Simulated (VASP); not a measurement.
# GaAs (P1) in VASP: notebook, part 2 of 2

VASP 6.6.1. Earlier steps stand in the parts before.

### Step 3. Single point, PBE

Contents of INCAR:

```
ALGO     = Normal         # electronic algorithm
EDIFF    = 1E-6           # SCF threshold, eV
ENCUT    = 500            # plane-wave cutoff, eV
GGA      = PE             # functional
GGA_COMPAT= F            
ISIF     = 2              # what is computed and relaxed
ISMEAR   = -1             # smearing method
KPAR     = 4            
LASPH    = T              # aspherical terms in the spheres
LCHARG   = F              # write CHGCAR
LREAL    = Auto         
LWAVE    = F              # write WAVECAR
NBANDS   = 186            # bands
NELM     = 120            # most SCF steps
PREC     = Accurate       # precision mode
SIGMA    = 0.1            # smearing width, eV
```

Contents of KPOINTS:

```
k-points
0
Gamma
  2 2 3
```

Contents of POSCAR:

```
GaAs
1.0
    0.0000000000      8.6252730000      8.6252730000
    8.6252730000      0.0000000000      8.6252730000
    5.7501820000      5.7501820000      0.0000000000
Ga As
18 18
Direct
    0.0076670000     -0.0021740000      0.0019420000
   -0.0013600000     -0.0024640000      0.4947140000
   -0.0029730000      0.3347170000     -0.0026930000
   -0.0024380000      0.3342130000      0.5011310000
   -0.0050420000      0.6714000000     -0.0062250000
   -0.0008090000      0.6682500000      0.4821210000
    0.3379260000     -0.0036290000     -0.0010480000
    0.3277310000      0.0073370000      0.5028330000
    0.3294200000      0.3343010000     -0.0111690000
    0.3292070000      0.3387270000      0.5044180000
    0.3327120000      0.6629310000      0.0007680000
    0.3355030000      0.6652500000      0.5035940000
    0.6627080000     -0.0001060000     -0.0038030000
    0.6590390000     -0.0005710000      0.4986080000
    0.6684540000      0.3321610000     -0.0000560000
    0.6676470000      0.3399550000      0.5046960000
    0.6683280000      0.6732200000     -0.0069160000
    0.6689770000      0.6709890000      0.5106090000
    0.0838140000      0.0860720000      0.1181030000
    0.0805660000      0.0816530000      0.6235890000
    0.0728470000      0.4205710000      0.1230720000
    0.0835060000      0.4138650000      0.6259420000
    0.0826560000      0.7500630000      0.1260770000
    0.0825670000      0.7490510000      0.6222280000
    0.4095600000      0.0838020000      0.1163420000
    0.4162060000      0.0834640000      0.6172070000
    0.4171340000      0.4104780000      0.1249510000
    0.4145180000      0.4099480000      0.6204340000
    0.4195270000      0.7493840000      0.1221830000
    0.4151750000      0.7549490000      0.6229620000
    0.7464450000      0.0824850000      0.1281070000
    0.7490920000      0.0855920000      0.6178470000
    0.7488590000      0.4151660000      0.1217800000
    0.7524680000      0.4181600000      0.6220720000
    0.7524260000      0.7530490000      0.1259280000
    0.7540580000      0.7552350000      0.6262610000
```

Potentials or basis: VASP PAW PBE potentials, release 64 (Ga_d, As).

On the command line:

```sh
> cat potpaw_PBE.64/Ga_d/POTCAR potpaw_PBE.64/As/POTCAR > POTCAR
> mpirun -np 4 vasp_std > vasp.out
```

OUTCAR:

```text
EDIFF = 1E-6
   ENCUT = 500
   GGA = PE
   ISIF = 2
   ISMEAR = -1
   LASPH = T
   LREAL = Auto
   NELM = 120
   PREC = Accurate

 ion  position               nearest neighbor table
   1  0.008  0.998  0.002-  19 2.41  23 2.47  20 2.52  31 2.60
   2  0.999  0.998  0.495-  24 2.48  32 2.49  19 2.50  20 2.51
   3  0.997  0.335  0.997-  21 2.45  22 2.47  33 2.47  19 2.48
   4  0.998  0.334  0.501-  34 2.44  22 2.48  21 2.51  20 2.52
   5  0.995  0.671  0.994-  35 2.42  24 2.47  21 2.50  23 2.54
   6  0.999  0.668  0.482-  23 2.37  36 2.45  22 2.54  24 2.57
[... 28 lines left out ...]
  35  0.752  0.753  0.126-   5 2.42  13 2.46  17 2.52  18 2.55
  36  0.754  0.755  0.626-  17 2.44  14 2.44   6 2.45  18 2.45

  LATTYP: Found a base centered monoclinic cell.
 ALAT       =    17.7232512202
 B/A-ratio  =     0.6882472016
 C/A-ratio  =     0.4588314677
 COS(beta)  =    -0.2294157339

  Lattice vectors:

 A1 = (  -5.7501820000,   2.8750910000,   8.6252730000)
 A2 = (   2.8750910000,  -5.7501820000,   8.6252730000)
 A3 = (   5.7501820000,   5.7501820000,   0.0000000000)

Analysis of symmetry for initial positions (statically):
[... 249 lines left out ...]

 k-point     1 :       0.0000    0.0000    0.0000
  band No.  band energies     occupation
      1     -11.4634      2.00000
      2     -11.4253      2.00000
      3     -11.4214      2.00000
      4     -11.4053      2.00000
      5     -11.4006      2.00000
      6     -11.3910      2.00000
[... 1405 lines left out ...]
    173       6.5905      0.00000
    174       6.6529      0.00000
 [bands above 174 left out]

------------------------ aborting loop because EDIFF is reached ----------------------------------------

  FORCE on cell =-STRESS in cart. coord.  units (eV):
  Direction    XX          YY          ZZ          XY          YZ          ZX
  --------------------------------------------------------------------------------------
  -------------------------------------------------------------------------------------
  Total        1.7751684      1.6021484      1.8653863      1.7455128      2.2760041      0.8447626
  in kB        3.3242437      3.0002402      3.4931889      3.2687095      4.2621265      1.5819325
  external PRESSURE =       3.2725576 kB  Pullay stress =       0.0000000 kB

 VOLUME and BASIS-vectors are now :
 -----------------------------------------------------------------------------
  energy-cutoff  :      500.00
  volume of cell :      855.57
      direct lattice vectors                 reciprocal lattice vectors
     0.000000000  8.625273000  8.625273000    -0.057969180  0.057969180  0.057969180
     8.625273000  0.000000000  8.625273000     0.057969180 -0.057969180  0.057969180
     5.750182000  5.750182000  0.000000000     0.086953769  0.086953769 -0.086953769

 POSITION                                       TOTAL-FORCE (eV/Angst)
 -----------------------------------------------------------------------------------
      8.61769      0.07730      8.67265         0.053520     -0.823488     -0.463972
     11.44872     11.45824     17.21756         0.103300      0.015113      0.083683
      8.62172     14.33433     11.48666         0.028651     -0.086672     -0.187946
      5.76427     11.48584     11.48692        -0.485733      0.168956      0.071321
     11.50540     14.29617     14.37279        -0.120439      0.366677      0.235654
      8.53612     11.39058     14.38213         0.511361      1.090927     -0.209993
[... 28 lines left out ...]
      7.21936      7.21399     12.98513         0.244639     -0.178617     -0.633155
     10.11522     10.10507     13.01806        -0.233800     -0.169492     -0.202762
 -----------------------------------------------------------------------------------
    total drift:                               -0.011347     -0.006974      0.004330

  FREE ENERGIE OF THE ION-ELECTRON SYSTEM (eV)
  ---------------------------------------------------
  free  energy   TOTEN  =      -147.8407730207 eV

  energy  without entropy=     -147.7939560949  energy(sigma->0) =     -147.81736456
```

stdout:

```text
POSCAR found type information on POSCAR GaAs
 POSCAR found :  2 types and      36 ions
 scaLAPACK will be used
 LDA part: xc-table for (Slater+PW92), standard interpolation
 -----------------------------------------------------------------------------
|                                                                             |
|           W    W    AA    RRRRR   N    N  II  N    N   GGGG   !!!           |
|           W    W   A  A   R    R  NN   N  II  NN   N  G    G  !!!           |
|           W    W  A    A  R    R  N N  N  II  N N  N  G       !!!           |
|           W WW W  AAAAAA  RRRRR   N  N N  II  N  N N  G  GGG   !            |
|           WW  WW  A    A  R   R   N   NN  II  N   NN  G    G                |
|           W    W  A    A  R    R  N    N  II  N    N   GGGG   !!!           |
|                                                                             |
|     Your reciprocal lattice and k-lattice belong to different lattice       |
|     classes:                                                                |
|                                                                             |
|        The reciprocal lattice is base-centered monoclinic,                  |
|        whereas your k-lattice is body-centered cubic.                       |
|                                                                             |
|     Results are often still useful ...                                      |
|                                                                             |
 -----------------------------------------------------------------------------

 POSCAR, INCAR and KPOINTS ok, starting setup
 FFT: planning ... GRIDC
 FFT: planning ... GRID_SOFT
 FFT: planning ... GRID
 WAVECAR not read
 entering main loop
```

Wall time 10 min (4 MPI ranks of Intel Xeon Platinum 8488C (Sapphire Rapids), shared host); peak memory 1.4 GiB.

What came out:

| Property | Result |
| --- | --- |
| Free energy | -147.8408 eV |
| Pressure | 0.3 GPa |
| Largest force | 1.719 eV/Å |

Forces in eV/Å, atoms in the order of the input:
```
Ga   0.054 -0.823 -0.464
Ga   0.103  0.015  0.084
Ga   0.029 -0.087 -0.188
Ga  -0.486  0.169  0.071
Ga  -0.120  0.367  0.236
Ga   0.511  1.091 -0.210
Ga  -0.376 -0.788 -0.433
Ga  -0.718 -0.468 -0.226
Ga   0.444  0.167 -0.295
Ga  -1.236 -0.582 -0.574
Ga  -0.089  0.184  0.149
Ga  -0.184 -0.213 -0.104
Ga   0.211 -0.083  0.347
Ga   0.159  0.183  0.746
Ga  -0.144 -0.171 -0.322
Ga  -0.825 -0.484 -0.538
Ga   0.024  0.599 -0.424
Ga  -0.301 -0.460 -0.216
As   0.084  0.523  0.205
As   0.223 -0.051 -0.021
As  -0.028  0.517  0.431
As   0.216 -0.463  0.137
As  -0.722 -0.504  0.319
As  -0.378 -0.119  0.032
As   0.666  0.906  0.516
As   0.872  0.162  0.018
As   0.116 -0.255  0.045
As   0.888  0.625  1.333
As  -0.042  0.033 -0.363
As  -0.035  0.288  0.004
As  -0.520  0.025  0.273
As   0.169 -0.107 -0.156
As   0.662  0.049  0.341
As   0.763  0.103  0.081
As   0.245 -0.179 -0.633
As  -0.234 -0.169 -0.203
```

Caveat: forces of over 1 eV/Å act on the atoms, so gaps and moduli don't describe the material at rest.
